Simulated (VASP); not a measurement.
# BaTiO3 (P4mm) in VASP: single point with PBE

Aim: the single point of BaTiO3 with PBE.

Everything below comes from runs of VASP 6.6.1. Logs are shortened: lines on timing, memory, paths and dates and some standing lists are left out, and cuts for length are marked.

## 1. The cell of the first run

Symmetry: P4mm, No. 99, tetragonal system. The conventional cell has a = 4.031 Å, b = 4.031 Å, c = 4.050 Å, α = 90.00°, β = 90.00°, γ = 90.00°. Ba (site symmetry 4mm) has 12 O at 2.80 to 2.92 Å and 8 Ti at 3.46 to 3.53 Å within 3.7 Å. Within 2.4 Å of Ti (site symmetry 4mm) lie 6 O at 1.83 to 2.22 Å. O (site symmetry 4mm) has 2 Ti at 1.83 to 2.22 Å within 2.4 Å. Within 3.0 Å of O (site symmetry 2mm) lie 2 Ti at 2.02 Å and 4 Ba at 2.80 to 2.92 Å and 8 O at 2.82 to 2.89 Å.

## 2. Single point, PBE

Contents of INCAR:

```
ALGO = Normal
EDIFF = 1E-6
ENCUT = 600
GGA = PE
GGA_COMPAT = False
ISIF = 2
ISMEAR = 0
LASPH = True
LCHARG = True
LELF = True
LREAL = False
LVHAR = True
LWAVE = False
NBANDS = 28
NELM = 120
PREC = Accurate
SIGMA = 0.01
```

Contents of KPOINTS:

```
k-points
0
Gamma
  4 4 4
```

Contents of POSCAR:

```
BaTiO3
1.0
    4.0314793688      0.0000000000      0.0000000000
    0.0000000000      4.0314793688      0.0000000000
    0.0000000000      0.0000000000      4.0498235172
Ba Ti O
1 1 3
Direct
    0.0000000000      0.0000000000     -0.0028076589
    0.5000000000      0.5000000000      0.4812163697
    0.5000000000      0.5000000000      0.0294734289
    0.5000000000      0.0000000000      0.5175589302
    0.0000000000      0.5000000000      0.5175589302
```

Potentials or basis: VASP PAW PBE potentials, release 64 (Ba_sv, Ti_sv, O).

Command:

```
cat potpaw_PBE.64/Ba_sv/POTCAR potpaw_PBE.64/Ti_sv/POTCAR potpaw_PBE.64/O/POTCAR > POTCAR
mpirun -np 1 vasp_std > vasp.out
```

OUTCAR:

```text
EDIFF = 1E-6
   ENCUT = 600
   GGA = PE
   ISIF = 2
   ISMEAR = 0
   LASPH = True
   LREAL = False
   NELM = 120
   PREC = Accurate

 ion  position               nearest neighbor table
   1  0.000  0.000  0.997-   4 2.80   5 2.80   5 2.80   4 2.80   3 2.85   3 2.85   3 2.85   3 2.85
                             4 2.92   5 2.92   5 2.92   4 2.92   2 3.46   2 3.46   2 3.46   2 3.46
   2  0.500  0.500  0.481-   3 1.83   4 2.02   5 2.02   4 2.02   5 2.02   3 2.22   1 3.46   1 3.46
                             1 3.46   1 3.46   1 3.53   1 3.53   1 3.53   1 3.53
   3  0.500  0.500  0.029-   2 1.83   2 2.22   1 2.85   1 2.85   1 2.85   1 2.85
   4  0.500  0.000  0.518-   2 2.02   2 2.02   1 2.80   1 2.80   1 2.92   1 2.92
   5  0.000  0.500  0.518-   2 2.02   2 2.02   1 2.80   1 2.80   1 2.92   1 2.92

  LATTYP: Found a simple tetragonal cell.
 ALAT       =     4.0314793688
 C/A-ratio  =     1.0045502275

  Lattice vectors:

 A1 = (   4.0314793688,   0.0000000000,   0.0000000000)
 A2 = (   0.0000000000,   4.0314793688,   0.0000000000)
 A3 = (   0.0000000000,   0.0000000000,   4.0498235172)

Analysis of symmetry for initial positions (statically):
=====================================================================
 Subroutine PRICEL returns:
 Original cell was already a primitive cell.

 Routine SETGRP: Setting up the symmetry group for a
 simple tetragonal supercell.

 Subroutine GETGRP returns: Found  8 space group operations
 (whereof  8 operations were pure point group operations)
 out of a pool of 16 trial point group operations.

The static configuration has the point symmetry C_4v.

Analysis of symmetry for dynamics (positions and initial velocities):
=====================================================================
 Subroutine PRICEL returns:
 Original cell was already a primitive cell.

 Routine SETGRP: Setting up the symmetry group for a
 simple tetragonal supercell.

 Subroutine GETGRP returns: Found  8 space group operations
 (whereof  8 operations were pure point group operations)
 out of a pool of 16 trial point group operations.

The dynamic configuration has the point symmetry C_4v.

 Subroutine INISYM returns: Found  8 space group operations
 (whereof  8 operations are pure point group operations),
 and found     1 'primitive' translations

----------------------------------------------------------------------------------------

                                     Primitive cell

  volume of cell :      65.8211
[... 89 lines left out ...]
   LREAL  =      F    real-space projection
   EDIFFG = 0.1E-04   stopping-criterion for IOM
   NSW    =      0    number of steps for IOM
   IBRION =     -1    ionic relax: 0-MD 1-quasi-New 2-CG
   NFREE  =      0    steps in history (QN), initial steepest desc. (CG)
   ISIF   =      2    stress and relaxation
   ISYM   =      2    0-nonsym 1-usesym 2-fastsym
   POTIM  = 0.5000    time-step for ionic-motion
   TEBEG  =    0.0;   TEEND  =   0.0 temperature during run
   PSTRESS=    0.0 pullay stress
   NELECT =      40.0000    total number of electrons
   NUPDOWN=      -1.0000    fix difference up-down
   EMIN   =  10.00;   EMAX   =-10.00  energy-range for DOS
   EFERMI =   0.00;   METHOD = LEGACY
   ISMEAR =     0;   SIGMA  =   0.01  broadening in eV -4-tet -1-fermi 0-gaus
   EFERMI_NEDOS =   21; number of points for ismear=-14 and -15
   IALGO  =     38    algorithm
   IMIX   =      4    mixing-type and parameters
     AMIX     =   0.40;   BMIX     =  1.00
     AMIX_MAG =   1.60;   BMIX_MAG =  1.00
  volume/ion in A,a.u.               =      13.16        88.84
  Fermi-wavevector in a.u.,A,eV,Ry     =   1.386670  2.620427 26.162018  1.922854
  Thomas-Fermi vector in A             =   2.510964
   LORBIT       =      0    0 simple, 1 ext, 2 COOP (PROOUT), +10 PAW based schemes
   GGA     = PE    functional components
   LHFCALC =     F    Hartree Fock is set to
   AEXX    =    0.0000 exact exchange contribution
   IVDW    =     0    specifies the selected vdW correction
   LEPSILON=     F    determine dielectric tensor
   LRPA    =     F    only Hartree local field effects (RPA)
 non-spin polarized calculation
 Gauss-broadening in eV      SIGMA  =   0.01
  energy-cutoff  :      600.00
  volume of cell :       65.82
 maximum number of plane-waves:      2272
   NGX = 17   NGY = 17   NGZ = 17

 number of electron      40.0000012 magnetization

 Free energy of the ion-electron system (eV)
  ---------------------------------------------------
  ext. energy  EPLUGINS =         0.00000000
  ---------------------------------------------------
  free energy    TOTEN  =       -40.01681658 eV

  energy without entropy =      -40.01681658  energy(sigma->0) =      -40.01681658

 E-fermi :   3.7930     XC(G=0): -11.1090

 val. band max:        3.7154409417   @ k =   0.5000   0.5000   0.5000
 cond. band min:       5.4780490410   @ k =   0.0000   0.0000   0.0000
 fundamental gap:      1.7626080993
 Fermi energy:         3.7929890955

 k-point     1 :       0.0000    0.0000    0.0000
  band No.  band energies     occupation
      1     -52.9152      2.00000
      2     -29.2020      2.00000
      3     -29.1146      2.00000
      4     -29.1146      2.00000
      5     -21.2700      2.00000
      6     -13.2147      2.00000
[... 547 lines left out ...]
     27      11.0617      0.00000
     28      11.4972      0.00000

------------------------ aborting loop because EDIFF is reached ----------------------------------------

  FORCE on cell =-STRESS in cart. coord.  units (eV):
  Direction    XX          YY          ZZ          XY          YZ          ZX
  --------------------------------------------------------------------------------------
  -------------------------------------------------------------------------------------
  Total        0.0597745      0.0597745      1.7010666      0.0000000      0.0000000      0.0000000
  in kB        1.4549964      1.4549964     41.4063481      0.0000000      0.0000000      0.0000000
  external PRESSURE =      14.7721136 kB  Pullay stress =       0.0000000 kB

 VOLUME and BASIS-vectors are now :
 -----------------------------------------------------------------------------
  energy-cutoff  :      600.00
  volume of cell :       65.82
      direct lattice vectors                 reciprocal lattice vectors
     4.031479369  0.000000000  0.000000000     0.248047902  0.000000000  0.000000000
     0.000000000  4.031479369  0.000000000     0.000000000  0.248047902  0.000000000
     0.000000000  0.000000000  4.049823517     0.000000000  0.000000000  0.246924340

 POSITION                                       TOTAL-FORCE (eV/Angst)
 -----------------------------------------------------------------------------------
      0.00000      0.00000      4.03845         0.000000     -0.000000      0.033783
      2.01574      2.01574      1.94884         0.000000      0.000000      0.068675
      2.01574      2.01574      0.11936         0.000000     -0.000000     -0.067842
      2.01574      0.00000      2.09602         0.000000     -0.000000     -0.017308
      0.00000      2.01574      2.09602        -0.000000     -0.000000     -0.017308
 -----------------------------------------------------------------------------------
    total drift:                                0.000000     -0.000000      0.000127

  FREE ENERGIE OF THE ION-ELECTRON SYSTEM (eV)
  ---------------------------------------------------
  free  energy   TOTEN  =       -40.0168165822 eV

  energy  without entropy=      -40.0168165822  energy(sigma->0) =      -40.01681658
```

OSZICAR:

```text
N       E                     dE             d eps       ncg     rms          rms(c)
DAV:   1     0.454579148673E+03    0.45458E+03   -0.22538E+04  1008   0.170E+03
DAV:   2    -0.134872269692E+01   -0.45593E+03   -0.43267E+03  1124   0.451E+02
DAV:   3    -0.485419498640E+02   -0.47193E+02   -0.46775E+02  1420   0.140E+02
DAV:   4    -0.507668741771E+02   -0.22249E+01   -0.22193E+01  1472   0.262E+01
DAV:   5    -0.508415350896E+02   -0.74661E-01   -0.74649E-01  1376   0.358E+00    0.230E+01
DAV:   6    -0.402769978077E+02    0.10565E+02   -0.56571E+01  1460   0.665E+01    0.101E+01
DAV:   7    -0.402025330361E+02    0.74465E-01   -0.10593E+01  1344   0.242E+01    0.684E+00
DAV:   8    -0.400178837143E+02    0.18465E+00   -0.61647E-01  1252   0.700E+00    0.367E+00
DAV:   9    -0.400532404462E+02   -0.35357E-01   -0.43220E-01  1440   0.583E+00    0.179E+00
DAV:  10    -0.400215435771E+02    0.31697E-01   -0.19308E-01  1252   0.441E+00    0.577E-01
DAV:  11    -0.400170475592E+02    0.44960E-02   -0.15778E-02  1292   0.812E-01    0.173E-01
DAV:  12    -0.400168141117E+02    0.23345E-03   -0.15706E-03  1184   0.249E-01    0.410E-02
DAV:  13    -0.400168103257E+02    0.37860E-05   -0.15514E-04  1348   0.113E-01    0.186E-02
DAV:  14    -0.400168188722E+02   -0.85465E-05   -0.41821E-05  1384   0.470E-02    0.185E-02
DAV:  15    -0.400168175590E+02    0.13132E-05   -0.29275E-05  1384   0.526E-02    0.920E-03
DAV:  16    -0.400168165822E+02    0.97675E-06   -0.45092E-06  1056   0.216E-02
   1 F= -.40016817E+02 E0= -.40016817E+02  d E =-.672989E-30
```

stdout:

```text
POSCAR found type information on POSCAR BaTiO
 POSCAR found :  3 types and       5 ions
 scaLAPACK will be used
 LDA part: xc-table for (Slater+PW92), standard interpolation
 POSCAR, INCAR and KPOINTS ok, starting setup
 FFT: planning ... GRIDC
 FFT: planning ... GRID_SOFT
 FFT: planning ... GRID
 WAVECAR not read
 entering main loop
```

It took 36 s on 1 thread of Intel Xeon 8481C, shared host; peak memory 0.2 GiB.

What came out:

```
Free energy            : -40.0168 eV
Pressure               : 1.5 GPa
Largest force          : 0.069 eV/Å
Band gap on the k mesh : 1.76 eV (least direct gap 2.17 eV)
```

Forces on the atoms (eV/Å):
```
Ba   0.000  0.000  0.034
Ti   0.000  0.000  0.069
O    0.000  0.000 -0.068
O    0.000  0.000 -0.017
O    0.000  0.000 -0.017
```

Caveat: spin-orbit coupling is left out, which moves the levels of the heavy elements.
